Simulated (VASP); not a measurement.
# NbN in VASP: relaxation of the atoms with PBE

Aim: the relaxation of the atoms of NbN with PBE.

All numbers are computed with VASP 6.6.1; they aren't measurements. Logs are shortened: lines on timing, memory, paths and dates and some standing lists are left out, and cuts for length are marked.

### 1 The cell of the first run

The cell holds a slab with vacuum, 6 atoms: a = 3.127 Å, b = 3.127 Å, c = 20.422 Å, α = 90.00°, β = 90.00°, γ = 90.00°.

### 2 Relaxation of the atoms, PBE

INCAR reads:

```
ALGO = Normal
DIPOL = 0.5 0.5 0.500
EDIFF = 1E-7
EDIFFG = -0.01
ENCUT = 520
GGA = PE
GGA_COMPAT = F
IBRION = 2
IDIPOL = 3
ISIF = 2
ISMEAR = -1
KPAR = 4
LASPH = T
LCHARG = F
LDIPOL = T
LREAL = F
LWAVE = F
NELM = 120
NELMDL = -8
NELMIN = 4
NSW = 32
PREC = Accurate
SIGMA = 0.1
```

KPOINTS reads:

```
k-points
0
Gamma
  13 13 1
```

POSCAR reads:

```
NbN
1.0
    3.1267856452      0.0000000000      0.0000000000
    0.0000000000      3.1267856452      0.0000000000
    0.0000000000      0.0000000000     20.4219000000
Nb N
3 3
Direct
    0.2500000000      0.2500000000      0.3981737477
    0.7500000000      0.7500000000      0.4999999980
    0.2500000000      0.2500000000      0.6018262564
    0.7500000000      0.7500000000      0.3855190131
    0.2500000000      0.2500000000      0.5000000029
    0.7500000000      0.7500000000      0.6144809819
```

Potentials or basis: VASP PAW PBE potentials, release 64 (Nb_sv, N).

Command:

```
$ cat potpaw_PBE.64/Nb_sv/POTCAR potpaw_PBE.64/N/POTCAR > POTCAR
$ mpirun -np 4 vasp_std > vasp.out
```

OUTCAR:

```text
EDIFF = 1E-7
   EDIFFG = -0.01
   ENCUT = 520
   GGA = PE
   IBRION = 2
   ISIF = 2
   ISMEAR = -1
   LASPH = T
   LREAL = F
   NELM = 120
   NELMDL = -8
   NELMIN = 4
   NSW = 32
   PREC = Accurate

 ion  position               nearest neighbor table
   1  0.250  0.250  0.398-   5 2.08   4 2.23   4 2.23   4 2.23   4 2.23   2 3.04   2 3.04   2 3.04
                             2 3.04
   2  0.750  0.750  0.500-   5 2.21   5 2.21   5 2.21   5 2.21   6 2.34   4 2.34   1 3.04   1 3.04
                             1 3.04   1 3.04   3 3.04   3 3.04   3 3.04   3 3.04
   3  0.250  0.250  0.602-   5 2.08   6 2.23   6 2.23   6 2.23   6 2.23   2 3.04   2 3.04   2 3.04
                             2 3.04
   4  0.750  0.750  0.386-   1 2.23   1 2.23   1 2.23   1 2.23   2 2.34
   5  0.250  0.250  0.500-   3 2.08   1 2.08   2 2.21   2 2.21   2 2.21   2 2.21
   6  0.750  0.750  0.614-   3 2.23   3 2.23   3 2.23   3 2.23   2 2.34

  LATTYP: Found a simple tetragonal cell.
 ALAT       =     3.1267856452
 C/A-ratio  =     6.5312759867

  Lattice vectors:

 A1 = (   3.1267856452,   0.0000000000,   0.0000000000)
 A2 = (   0.0000000000,   3.1267856452,   0.0000000000)
 A3 = (   0.0000000000,   0.0000000000,  20.4219000000)

Analysis of symmetry for initial positions (statically):
=====================================================================
 Subroutine PRICEL returns:
 Original cell was already a primitive cell.

 Routine SETGRP: Setting up the symmetry group for a
 simple tetragonal supercell.

 Subroutine GETGRP returns: Found 16 space group operations
 (whereof  4 operations were pure point group operations)
 out of a pool of 16 trial point group operations.

The static configuration has the point symmetry C_2v.
 The point group associated with its full space group is D_4h.

Analysis of symmetry for dynamics (positions and initial velocities):
=====================================================================
 Subroutine PRICEL returns:
 Original cell was already a primitive cell.

 Routine SETGRP: Setting up the symmetry group for a
 simple tetragonal supercell.

 Subroutine GETGRP returns: Found 16 space group operations
 (whereof  4 operations were pure point group operations)
 out of a pool of 16 trial point group operations.

The dynamic configuration has the point symmetry C_2v.
 The point group associated with its full space group is D_4h.
[... 178 lines left out ...]

 POSITION                                       TOTAL-FORCE (eV/Angst)
 -----------------------------------------------------------------------------------
      0.78170      0.78170      8.13146         0.000000      0.000000      0.021037
      2.34509      2.34509     10.21095         0.000000     -0.000000      0.000000
      0.78170      0.78170     12.29044         0.000000      0.000000     -0.021037
      2.34509      2.34509      7.87303        -0.000000     -0.000000      0.008111
      0.78170      0.78170     10.21095         0.000000      0.000000      0.000000
      2.34509      2.34509     12.54887        -0.000000     -0.000000     -0.008111
 -----------------------------------------------------------------------------------
    total drift:                                0.000000      0.000000      0.000367

  FREE ENERGIE OF THE ION-ELECTRON SYSTEM (eV)
  ---------------------------------------------------
  free  energy   TOTEN  =       -60.1209665950 eV

  energy  without entropy=      -59.9632607892  energy(sigma->0) =      -60.04211369

--------------------------------------- Ionic step        2  -------------------------------------------

 number of electron      54.0000000 magnetization

 dipolmoment           0.000000      0.000000      0.000001 electrons x Angstroem

 Free energy of the ion-electron system (eV)
  ---------------------------------------------------
  ext. energy  EPLUGINS =         0.00000000
  ---------------------------------------------------
  free energy    TOTEN  =       -60.12100484 eV

  energy without entropy =      -59.96328825  energy(sigma->0) =      -60.04214655

 E-fermi :   2.2276     XC(G=0):  -5.2552

 val. band max:        2.2017968301   @ k =   0.3846   0.2308   0.0000
 cond. band min:       2.2401794533   @ k =   0.4615   0.4615   0.0000
 fundamental gap:      0.0383826232
 Fermi energy:         2.2275658638

 k-point     1 :       0.0000    0.0000    0.0000
  band No.  band energies     occupation
      1     -54.1192      2.00000
      2     -54.0985      2.00000
      3     -53.7690      2.00000
      4     -30.4930      2.00000
      5     -30.3642      2.00000
      6     -30.0372      2.00000
[... 829 lines left out ...]
     31       4.3311      0.00000
     32       4.5783      0.00000

 [... further k-points ...]

------------------------ aborting loop because EDIFF is reached ----------------------------------------

 vacuum level on the upper side and lower side of the slab       (xc-potential included)        -0.007        -0.007

  FORCE on cell =-STRESS in cart. coord.  units (eV):
  Direction    XX          YY          ZZ          XY          YZ          ZX
  --------------------------------------------------------------------------------------
  -------------------------------------------------------------------------------------
  Total       -6.9548893     -6.9548893     -0.1455058      0.0000000      0.0000000      0.0000000
  in kB      -55.8095399    -55.8095399     -1.1676117      0.0000000      0.0000000      0.0000000
  external PRESSURE =     -37.5955638 kB  Pullay stress =       0.0000000 kB

 VOLUME and BASIS-vectors are now :
 -----------------------------------------------------------------------------
  energy-cutoff  :      520.00
  volume of cell :      199.66
      direct lattice vectors                 reciprocal lattice vectors
     3.126785645  0.000000000  0.000000000     0.319817254  0.000000000  0.000000000
     0.000000000  3.126785645  0.000000000     0.000000000  0.319817254  0.000000000
     0.000000000  0.000000000 20.421900000     0.000000000  0.000000000  0.048967040

 POSITION                                       TOTAL-FORCE (eV/Angst)
 -----------------------------------------------------------------------------------
      0.78170      0.78170      8.13248        -0.000000      0.000000      0.009814
      2.34509      2.34509     10.21095         0.000000     -0.000000     -0.000000
      0.78170      0.78170     12.28942        -0.000000      0.000000     -0.009814
      2.34509      2.34509      7.87342        -0.000000      0.000000      0.007283
      0.78170      0.78170     10.21095        -0.000000      0.000000     -0.000000
      2.34509      2.34509     12.54848        -0.000000      0.000000     -0.007283
 -----------------------------------------------------------------------------------
    total drift:                                0.000000      0.000000      0.000367

  FREE ENERGIE OF THE ION-ELECTRON SYSTEM (eV)
  ---------------------------------------------------
  free  energy   TOTEN  =       -60.1210048414 eV

  energy  without entropy=      -59.9632882517  energy(sigma->0) =      -60.04214655

 reached required accuracy - stopping structural energy minimisation

 vacuum level on the upper side and lower side of the slab         5.443         5.443
```

OSZICAR:

```text
N       E                     dE             d eps       ncg     rms          rms(c)
DAV:   1     0.610739067886E+03    0.61074E+03   -0.29840E+04  2176   0.153E+03
DAV:   2    -0.896705238396E+01   -0.61971E+03   -0.60989E+03  2488   0.578E+02
DAV:   3    -0.666696849463E+02   -0.57703E+02   -0.57179E+02  2760   0.139E+02
[... 30 lines left out ...]
DAV:   3    -0.601210049939E+02    0.33216E-06   -0.29614E-05  2656   0.401E-02    0.797E-03
DAV:   4    -0.601210048072E+02    0.18667E-06   -0.45388E-06  2856   0.173E-02    0.398E-03
DAV:   5    -0.601210048343E+02   -0.27020E-07   -0.39374E-06  2640   0.129E-02    0.230E-03
DAV:   6    -0.601210047895E+02    0.44721E-07   -0.15092E-06  2336   0.814E-03    0.644E-04
DAV:   7    -0.601210048414E+02   -0.51864E-07   -0.75103E-08  1536   0.234E-03
   2 F= -.60121005E+02 E0= -.60042147E+02  d E =-.382464E-04
```

CONTCAR:

```text
NbN
   1.00000000000000
     3.1267856452000000    0.0000000000000000    0.0000000000000000
     0.0000000000000000    3.1267856452000000    0.0000000000000000
     0.0000000000000000    0.0000000000000000   20.4219000000000008
  Nb              N
     3     3
Direct
     0.2500000000000000    0.2500000000000000    0.3982234445829729
     0.7500000000000000    0.7500000000000000    0.4999999979999998
     0.2500000000000000    0.2500000000000000    0.6017765595170292
     0.7500000000000000    0.7500000000000000    0.3855381742666070
     0.2500000000000000    0.2500000000000000    0.5000000029000020
     0.7500000000000000    0.7500000000000000    0.6144618207333962

  0.00000000E+00  0.00000000E+00  0.00000000E+00
  0.00000000E+00  0.00000000E+00  0.00000000E+00
  0.00000000E+00  0.00000000E+00  0.00000000E+00
  0.00000000E+00  0.00000000E+00  0.00000000E+00
  0.00000000E+00  0.00000000E+00  0.00000000E+00
  0.00000000E+00  0.00000000E+00  0.00000000E+00
```

Run time: 3.6 min. Hardware: 4 MPI ranks of AMD EPYC 9755, shared host; peak memory 0.35 GiB.

What came out:

```yaml
Free_energy: -60.1210 eV
Energy_gained_by_relaxing: 0.0 meV/atom
Ionic_steps: 2
Largest_force_after_relaxing: 0.010 eV/Å
Band_gap_on_the_k_mesh: zero (bands 27 and 28 overlap by 2.18 eV)
```

Forces in eV/Å, atoms in the order of the input:
```
Nb   0.000  0.000  0.010
Nb   0.000  0.000  0.000
Nb   0.000  0.000 -0.010
N    0.000  0.000  0.007
N    0.000  0.000  0.000
N    0.000  0.000 -0.007
```

Final structure:
```xyz
6
Lattice="3.1268 0.0000 0.0000 0.0000 3.1268 0.0000 0.0000 0.0000 20.4219" Properties=species:S:1:pos:R:3 pbc="T T T"
Nb    0.7817    0.7817    8.1325
Nb    2.3451    2.3451   10.2110
Nb    0.7817    0.7817   12.2894
N     2.3451    2.3451    7.8734
N     0.7817    0.7817   10.2110
N     2.3451    2.3451   12.5485
```

Levels at points of the mesh, in eV from the Fermi level:
```csv
k point,band 25,band 26,band 27,band 28,band 29,band 30
"(0.00, 0.00, 0.00)",-2.79,-2.79,-2.01,-1.32,-1.32,-0.36
```

The gap in the log of VASP goes by the Fermi energy; the results here count the filled bands.